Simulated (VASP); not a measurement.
# ReP in VASP: a series of runs

The runs below take ReP through single point, with PBEsol.

Program: VASP 6.6.1. These are calculated values, not measurements. Logs are shortened: lines on timing, memory, paths and dates and some standing lists are left out, and cuts for length are marked.

**1. The cell of the first run**

It takes space group Fm-3m (No. 225, cubic). Conventional cell: a = 4.828 Å, b = 4.828 Å, c = 4.828 Å, α = 90.00°, β = 90.00°, γ = 90.00°. Within 3.2 Å of Re (site symmetry m-3m) lie 6 P at 2.41 Å. Within 3.2 Å of P (site symmetry m-3m) lie 6 Re at 2.41 Å.

**2. Single point, PBEsol**

INCAR reads:

```
PREC = Accurate
ENCUT = 600
EDIFF = 1E-6
ISMEAR = 0
SIGMA = 0.05
LREAL = False
LASPH = True
NELM = 120
ALGO = Normal
ISIF = 2
LWAVE = False
LCHARG = False
GGA = PS
NBANDS = 13
GGA_COMPAT = False
```

KPOINTS reads:

```
regular mesh
0
Gamma
  12 12 12
```

POSCAR reads:

```
ReP
1.0
    0.0000000000      2.4137520683      2.4137520683
    2.4137520683      0.0000000000      2.4137520683
    2.4137520683      2.4137520683      0.0000000000
Re P
1 1
Direct
    0.5000000000      0.5000000000      0.5000000000
    0.0000000000      0.0000000000      0.0000000000
```

Potentials or basis: VASP PAW PBE potentials, release 64 (Re, P).

On the command line:

```
cat potpaw_PBE.64/Re/POTCAR potpaw_PBE.64/P/POTCAR > POTCAR
mpirun -np 1 vasp_std > vasp.out
```

OUTCAR:

```text
PREC = Accurate
   ENCUT = 600
   EDIFF = 1E-6
   ISMEAR = 0
   LREAL = False
   LASPH = True
   NELM = 120
   ISIF = 2
   GGA = PS

 ion  position               nearest neighbor table
   1  0.500  0.500  0.500-   2 2.41   2 2.41   2 2.41   2 2.41   2 2.41   2 2.41
   2  0.000  0.000  0.000-   1 2.41   1 2.41   1 2.41   1 2.41   1 2.41   1 2.41

  LATTYP: Found a face centered cubic cell.
 ALAT       =     4.8275041366

  Lattice vectors:

 A1 = (   0.0000000000,   2.4137520683,   2.4137520683)
 A2 = (   2.4137520683,   0.0000000000,   2.4137520683)
 A3 = (   2.4137520683,   2.4137520683,   0.0000000000)

Analysis of symmetry for initial positions (statically):
=====================================================================
 Subroutine PRICEL returns:
 Original cell was already a primitive cell.

 Routine SETGRP: Setting up the symmetry group for a
 face centered cubic supercell.

 Subroutine GETGRP returns: Found 48 space group operations
 (whereof 48 operations were pure point group operations)
 out of a pool of 48 trial point group operations.

The static configuration has the point symmetry O_h .

Analysis of symmetry for dynamics (positions and initial velocities):
=====================================================================
 Subroutine PRICEL returns:
 Original cell was already a primitive cell.

 Routine SETGRP: Setting up the symmetry group for a
 face centered cubic supercell.

 Subroutine GETGRP returns: Found 48 space group operations
 (whereof 48 operations were pure point group operations)
 out of a pool of 48 trial point group operations.

The dynamic configuration has the point symmetry O_h .

 Subroutine INISYM returns: Found 48 space group operations
 (whereof 48 operations are pure point group operations),
 and found     1 'primitive' translations

----------------------------------------------------------------------------------------

                                     Primitive cell

  volume of cell :      28.1260

  direct lattice vectors                    reciprocal lattice vectors
     0.000000000  2.413752068  2.413752068    -0.207146379  0.207146379  0.207146379
     2.413752068  0.000000000  2.413752068     0.207146379 -0.207146379  0.207146379
     2.413752068  2.413752068  0.000000000     0.207146379  0.207146379 -0.207146379

  length of vectors
     3.413560911  3.413560911  3.413560911     0.358788052  0.358788052  0.358788052

  position of ions in fractional coordinates (direct lattice)
     0.500000000  0.500000000  0.500000000
     0.000000000  0.000000000  0.000000000

  ion indices of the primitive-cell ions
   primitive index   ion index
                 1           1
                 2           2

----------------------------------------------------------------------------------------

 KPOINTS: regular mesh

Automatic generation of k-mesh.
 Grid dimensions read from file:
 generate k-points for:   12   12   12

 Generating k-lattice:

  Cartesian coordinates                     Fractional coordinates (reciprocal lattice)
    -0.017262198  0.017262198  0.017262198     0.083333333  0.000000000  0.000000000
     0.017262198 -0.017262198  0.017262198     0.000000000  0.083333333  0.000000000
     0.017262198  0.017262198 -0.017262198     0.000000000  0.000000000  0.083333333

  Length of vectors
     0.029899004  0.029899004  0.029899004

  Shift w.r.t. Gamma in fractional coordinates (k-lattice)
     0.000000000  0.000000000  0.000000000

 Subroutine IBZKPT returns following result:
 ===========================================

 Found     72 irreducible k-points:

 Following reciprocal coordinates:
            Coordinates               Weight
  0.000000  0.000000  0.000000      1.000000
  0.083333  0.000000  0.000000      8.000000
  0.166667  0.000000  0.000000      8.000000
  0.250000  0.000000  0.000000      8.000000
  0.333333  0.000000  0.000000      8.000000
  0.416667  0.000000  0.000000      8.000000
[... 16 lines left out ...]
  0.500000  0.166667  0.000000     24.000000
 -0.416667  0.166667  0.000000     24.000000
 [... further k-points ...]
   k-points           NKPTS =     72   k-points in BZ     NKDIM =     72   number of bands    NBANDS=     13
   number of dos      NEDOS =    301   number of ions     NIONS =      2
   total plane-waves  NPLWV =  21952
   dimension x,y,z NGX =    28 NGY =   28 NGZ =   28
   dimension x,y,z NGXF=    56 NGYF=   56 NGZF=   56
   ions per type =               1   1
   NGX,Y,Z   is equivalent  to a cutoff of  13.64, 13.64, 13.64 a.u.
   NGXF,Y,Z  is equivalent  to a cutoff of  27.27, 27.27, 27.27 a.u.
 SYSTEM =  unknown system
   PREC   = accura    normal or accurate (medium, high low for compatibility)
   ISTART =      0    job   : 0-new  1-cont  2-samecut
   ICHARG =      2    charge: 1-file 2-atom 10-const
   ISPIN  =      1    spin polarized calculation?
   LNONCOLLINEAR =      F non collinear calculations
   LSORBIT =      F    spin-orbit coupling
   LASPH  =      T    aspherical Exc in radial PAW
   ENCUT  =  600.0 eV  44.10 Ry    6.64 a.u.   6.82  6.82  6.82*2*pi/ulx,y,z
   NELM   =    120;   NELMIN=  2; NELMDL= -5     # of ELM steps
   EDIFF  = 0.1E-05   stopping-criterion for ELM
   LREAL  =      F    real-space projection
   EDIFFG = 0.1E-04   stopping-criterion for IOM
   NSW    =      0    number of steps for IOM
   IBRION =     -1    ionic relax: 0-MD 1-quasi-New 2-CG
   NFREE  =      0    steps in history (QN), initial steepest desc. (CG)
   ISIF   =      2    stress and relaxation
   ISYM   =      2    0-nonsym 1-usesym 2-fastsym
   POTIM  = 0.5000    time-step for ionic-motion
   TEBEG  =    0.0;   TEEND  =   0.0 temperature during run
   PSTRESS=    0.0 pullay stress
   NELECT =      12.0000    total number of electrons
   NUPDOWN=      -1.0000    fix difference up-down
   EMIN   =  10.00;   EMAX   =-10.00  energy-range for DOS
   EFERMI =   0.00;   METHOD = LEGACY
   ISMEAR =     0;   SIGMA  =   0.05  broadening in eV -4-tet -1-fermi 0-gaus
   EFERMI_NEDOS =   21; number of points for ismear=-14 and -15
   IALGO  =     38    algorithm
   IMIX   =      4    mixing-type and parameters
     AMIX     =   0.40;   BMIX     =  1.00
     AMIX_MAG =   1.60;   BMIX_MAG =  1.00
  volume/ion in A,a.u.               =      14.06        94.90
  Fermi-wavevector in a.u.,A,eV,Ry     =   1.232440  2.328975 20.666016  1.518909
  Thomas-Fermi vector in A             =   2.367210
   LORBIT       =      0    0 simple, 1 ext, 2 COOP (PROOUT), +10 PAW based schemes
   GGA     = PS    functional components
   LHFCALC =     F    Hartree Fock is set to
   AEXX    =    0.0000 exact exchange contribution
   IVDW    =     0    specifies the selected vdW correction
   LEPSILON=     F    determine dielectric tensor
   LRPA    =     F    only Hartree local field effects (RPA)
 non-spin polarized calculation
 Gauss-broadening in eV      SIGMA  =   0.05
  energy-cutoff  :      600.00
  volume of cell :       28.13
 maximum number of plane-waves:       960
   NGX = 13   NGY = 13   NGZ = 13

 number of electron      11.9999999 magnetization

 Free energy of the ion-electron system (eV)
  ---------------------------------------------------
  ext. energy  EPLUGINS =         0.00000000
  ---------------------------------------------------
  free energy    TOTEN  =       -17.93174003 eV

  energy without entropy =      -17.92850459  energy(sigma->0) =      -17.93012231

 E-fermi :   9.6379     XC(G=0): -12.7724

 val. band max:        9.6306930421   @ k =   0.1667   0.0833   0.0000
 cond. band min:       9.6493812349   @ k =  -0.4167   0.3333   0.0833
 fundamental gap:      0.0186881928
 Fermi energy:         9.6379260133

 k-point     1 :       0.0000    0.0000    0.0000
  band No.  band energies     occupation
      1      -5.4710      2.00000
      2       6.5043      2.00000
      3       6.5043      2.00000
      4       6.5043      2.00000
      5       6.9903      2.00000
      6       6.9903      2.00000
      7       9.3752      2.00000
      8       9.3752      2.00000
      9       9.3752      2.00000
     10      16.3020      0.00000
     11      18.4096      0.00000
     12      23.6454      0.00000
     13      23.6454      0.00000

 k-point     2 :       0.0833    0.0000    0.0000
  band No.  band energies     occupation
      1      -5.3249      2.00000
      2       6.1287      2.00000
      3       6.3301      2.00000
      4       6.3301      2.00000
      5       6.7767      2.00000
      6       6.7767      2.00000
      7       9.2764      2.00000
      8      10.0741      0.00000
      9      10.0741      0.00000
     10      16.8082      0.00000
     11      18.6572      0.00000
     12      22.8125      0.00000
     13      23.1940      0.00000

 k-point     3 :       0.1667    0.0000    0.0000
  band No.  band energies     occupation
      1      -4.8956      2.00000
      2       5.1373      2.00000
      3       5.5181      2.00000
      4       5.5181      2.00000
      5       7.1070      2.00000
      6       7.1070      2.00000
      7       9.1553      2.00000
      8      11.4651      0.00000
      9      11.4651      0.00000
     10      17.7519      0.00000
     11      19.0307      0.00000
     12      21.8968      0.00000
     13      21.9113      0.00000
[... 305 lines left out ...]
 k-point    23 :       0.5000    0.1667    0.0000
  band No.  band energies     occupation
      1      -2.1786      2.00000
      2       1.3247      2.00000
      3       3.6884      2.00000
      4       4.1726      2.00000
      5       8.3744      2.00000
      6       9.5066      1.99980
      7      10.0797      0.00000
      8      13.6001      0.00000
      9      13.7634      0.00000
     10      15.5110      0.00000
     11      18.1287      0.00000
     12      19.1867      0.00000
     13      20.6053      0.00000

 k-point    24 :      -0.4167    0.1667    0.0000
  band No.  band energies     occupation
      1      -1.9855      2.00000
      2       1.0969      2.00000
      3       3.7113      2.00000
      4       3.9578      2.00000
      5       9.1139      2.00000
      6       9.1937      2.00000
      7       9.8383      0.00000
      8      13.3637      0.00000
      9      14.5885      0.00000
     10      14.9197      0.00000
     11      18.5830      0.00000
     12      19.1798      0.00000
     13      20.9052      0.00000

 [... further k-points ...]

------------------------ aborting loop because EDIFF is reached ----------------------------------------

  FORCE on cell =-STRESS in cart. coord.  units (eV):
  Direction    XX          YY          ZZ          XY          YZ          ZX
  --------------------------------------------------------------------------------------
  -------------------------------------------------------------------------------------
  Total        1.4331624      1.4331624      1.4331624      0.0000000     -0.0000000      0.0000000
  in kB       81.6390638     81.6390638     81.6390638      0.0000000     -0.0000000      0.0000000
  external PRESSURE =      81.6390638 kB  Pullay stress =       0.0000000 kB

 VOLUME and BASIS-vectors are now :
 -----------------------------------------------------------------------------
  energy-cutoff  :      600.00
  volume of cell :       28.13
      direct lattice vectors                 reciprocal lattice vectors
     0.000000000  2.413752068  2.413752068    -0.207146379  0.207146379  0.207146379
     2.413752068  0.000000000  2.413752068     0.207146379 -0.207146379  0.207146379
     2.413752068  2.413752068  0.000000000     0.207146379  0.207146379 -0.207146379

 POSITION                                       TOTAL-FORCE (eV/Angst)
 -----------------------------------------------------------------------------------
      2.41375      2.41375      2.41375         0.000000      0.000000      0.000000
      0.00000      0.00000      0.00000        -0.000000     -0.000000     -0.000000
 -----------------------------------------------------------------------------------
    total drift:                                0.000000      0.000000      0.000000

  FREE ENERGIE OF THE ION-ELECTRON SYSTEM (eV)
  ---------------------------------------------------
  free  energy   TOTEN  =       -17.9317400312 eV

  energy  without entropy=      -17.9285045891  energy(sigma->0) =      -17.93012231
```

Wall time 40 s (1 thread of Intel Xeon (Emerald Rapids), shared host); peak memory 0.18 GiB.

What came out:

```
Free energy            : -17.9317 eV
Pressure               : 8.2 GPa
Band gap on the k mesh : zero (bands 6 and 7 overlap by 0.80 eV)
```

Caveat: the cell stands under pressure; the PAW data sets were made with another functional, which shifts forces and pressure a little; spin-orbit coupling is left out, which moves the levels of the heavy elements.

**3. Single point, PBEsol (atom 2 (P) moved 0.08 Å along z)**

INCAR reads:

```
SYSTEM = ReP
PREC     = Accurate       ! precision mode
ENCUT    = 520            ! plane-wave cutoff, eV
EDIFF    = 1E-6           ! SCF threshold, eV
ISMEAR   = 0              ! smearing method
SIGMA    = 0.05           ! smearing width, eV
LREAL    = .False.        ! projectors in reciprocal space
LASPH    = .True.         ! aspherical terms in the spheres
NELM     = 100            ! most SCF steps
ALGO     = Normal         ! electronic algorithm
ISIF     = 2              ! what is computed and relaxed
LWAVE    = .False.        ! write WAVECAR
LCHARG   = .True.         ! write CHGCAR
GGA      = PS             ! functional
LELF     = .True.         ! ELF
LVHAR    = .True.       
NBANDS   = 13             ! bands
```

KPOINTS reads:

```
regular mesh
0
Gamma
  12 12 12
  0 0 0
```

POSCAR reads:

```
ReP
1.0
    0.0000000000      2.4340979260      2.4340979260
    2.4340979260      0.0000000000      2.4340979260
    2.4340979260      2.4340979260      0.0000000000
Re P
1 1
Direct
    0.5000000000      0.5000000000      0.5000000000
    0.0164331926      0.0164331926     -0.0164331926
```

Potentials or basis: VASP PAW PBE potentials, release 64 (Re, P).

On the command line:

```
cat potpaw_PBE.64/Re/POTCAR potpaw_PBE.64/P/POTCAR > POTCAR
mpirun -np 1 vasp_std > vasp.out
```

OUTCAR:

```text
SYSTEM = ReP
   PREC = Accurate
   ENCUT = 520
   EDIFF = 1E-6
   ISMEAR = 0
   LREAL = .False.
   LASPH = .True.
   NELM = 100
   ISIF = 2
   GGA = PS

 ion  position               nearest neighbor table
   1  0.500  0.500  0.500-   2 2.35   2 2.44   2 2.44   2 2.44   2 2.44   2 2.51
   2  0.016  0.016  0.984-   1 2.35   1 2.44   1 2.44   1 2.44   1 2.44   1 2.51

  LATTYP: Found a face centered cubic cell.
 ALAT       =     4.8681958520

  Lattice vectors:

 A1 = (   0.0000000000,   2.4340979260,   2.4340979260)
 A2 = (   2.4340979260,   0.0000000000,   2.4340979260)
 A3 = (   2.4340979260,   2.4340979260,   0.0000000000)

Analysis of symmetry for initial positions (statically):
=====================================================================
 Subroutine PRICEL returns:
 Original cell was already a primitive cell.

 Routine SETGRP: Setting up the symmetry group for a
 face centered cubic supercell.

 Subroutine GETGRP returns: Found  8 space group operations
 (whereof  8 operations were pure point group operations)
 out of a pool of 48 trial point group operations.

The static configuration has the point symmetry C_4v.

Analysis of symmetry for dynamics (positions and initial velocities):
=====================================================================
[... 178 lines left out ...]
     11      18.0537      0.00000
     12      23.0563      0.00000
     13      23.0738      0.00000
[... 354 lines left out ...]
  band No.  band energies     occupation
      1      -4.0041      2.00000
      2       3.0245      2.00000
      3       4.1841      2.00000
      4       4.4555      2.00000
      5       7.4110      2.00000
      6       7.8993      2.00000
      7       9.1991      1.94909
      8      12.0986      0.00000
      9      14.1983      0.00000
     10      15.8063      0.00000
     11      18.5980      0.00000
     12      19.2261      0.00000
     13      20.4711      0.00000

 [... further k-points ...]

------------------------ aborting loop because EDIFF is reached ----------------------------------------

  FORCE on cell =-STRESS in cart. coord.  units (eV):
  Direction    XX          YY          ZZ          XY          YZ          ZX
  --------------------------------------------------------------------------------------
  -------------------------------------------------------------------------------------
  Total        0.1933434      0.1933434      0.8158015      0.0000000      0.0000000      0.0000000
  in kB       10.7397878     10.7397878     45.3159345      0.0000000      0.0000000      0.0000000
  external PRESSURE =      22.2651700 kB  Pullay stress =       0.0000000 kB

 VOLUME and BASIS-vectors are now :
 -----------------------------------------------------------------------------
  energy-cutoff  :      520.00
  volume of cell :       28.84
      direct lattice vectors                 reciprocal lattice vectors
     0.000000000  2.434097926  2.434097926    -0.205414907  0.205414907  0.205414907
     2.434097926  0.000000000  2.434097926     0.205414907 -0.205414907  0.205414907
     2.434097926  2.434097926  0.000000000     0.205414907  0.205414907 -0.205414907

 POSITION                                       TOTAL-FORCE (eV/Angst)
 -----------------------------------------------------------------------------------
      2.43410      2.43410      2.43410         0.000000      0.000000      0.108381
      2.43410      2.43410      0.08000         0.000000      0.000000     -0.108381
 -----------------------------------------------------------------------------------
    total drift:                               -0.000000     -0.000000      0.000572

  FREE ENERGIE OF THE ION-ELECTRON SYSTEM (eV)
  ---------------------------------------------------
  free  energy   TOTEN  =       -17.9490054840 eV

  energy  without entropy=      -17.9460100445  energy(sigma->0) =      -17.94750776
```

OSZICAR:

```text
N       E                     dE             d eps       ncg     rms          rms(c)
DAV:   1     0.215188961552E+02    0.21519E+02   -0.56108E+03  7032   0.102E+03
DAV:   2    -0.178800783467E+02   -0.39399E+02   -0.36569E+02  7140   0.214E+02
DAV:   3    -0.188344759932E+02   -0.95440E+00   -0.94956E+00  5996   0.335E+01
DAV:   4    -0.188382987022E+02   -0.38227E-02   -0.38122E-02  6576   0.154E+00
DAV:   5    -0.188383637144E+02   -0.65012E-04   -0.65007E-04  5801   0.176E-01    0.323E+01
DAV:   6    -0.180225018493E+02    0.81586E+00   -0.34086E+00  7157   0.389E+01    0.102E+01
DAV:   7    -0.179697296232E+02    0.52772E-01   -0.24717E-01  7103   0.925E+00    0.752E+00
DAV:   8    -0.179494132620E+02    0.20316E-01   -0.51760E-02  7160   0.418E+00    0.378E-01
DAV:   9    -0.179490683109E+02    0.34495E-03   -0.14760E-03  6862   0.658E-01    0.269E-01
DAV:  10    -0.179490090282E+02    0.59283E-04   -0.34078E-04  7032   0.220E-01    0.435E-02
DAV:  11    -0.179490057592E+02    0.32690E-05   -0.22804E-05  5285   0.371E-02    0.198E-02
DAV:  12    -0.179490054840E+02    0.27518E-06   -0.16221E-06  3420   0.240E-02
   1 F= -.17949005E+02 E0= -.17947508E+02  d E =-.299544E-02
```

stdout:

```text
POSCAR found type information on POSCAR ReP
 POSCAR found :  2 types and       2 ions
 scaLAPACK will be used
 -----------------------------------------------------------------------------
|                                                                             |
|                                                                             |
|     You enforced a specific xc type in the INCAR file but a different       |
|     I HOPE YOU KNOW WHAT YOU ARE DOING!                                     |
|                                                                             |
 -----------------------------------------------------------------------------

 LDA part: xc-table for (Slater+PW92), standard interpolation
 POSCAR, INCAR and KPOINTS ok, starting setup
 FFT: planning ... GRIDC
 FFT: planning ... GRID_SOFT
 FFT: planning ... GRID
 WAVECAR not read
 entering main loop
```

It took 89 s on 1 thread of Intel Xeon Platinum 8259CL at 2.50GHz (Skylake/Cascade Lake), shared host; peak memory 0.2 GiB.

Results:

```
Free energy            : -17.9490 eV
Pressure               : 2.2 GPa
Largest force          : 0.108 eV/Å
Band gap on the k mesh : zero (bands 6 and 7 overlap by 0.80 eV)
```

Forces on the atoms (eV/Å):
```
Re   0.000  0.000  0.108
P    0.000  0.000 -0.108
```

Caveat: the cell differs from its parent crystal (atom 2 (P) moved 0.08 Å along z); the PAW data sets were made with another functional, which shifts forces and pressure a little; spin-orbit coupling is left out, which moves the levels of the heavy elements.

(Continued in part 2 of 2.)

The gap in the log of VASP goes by the Fermi energy; the results here count the filled bands.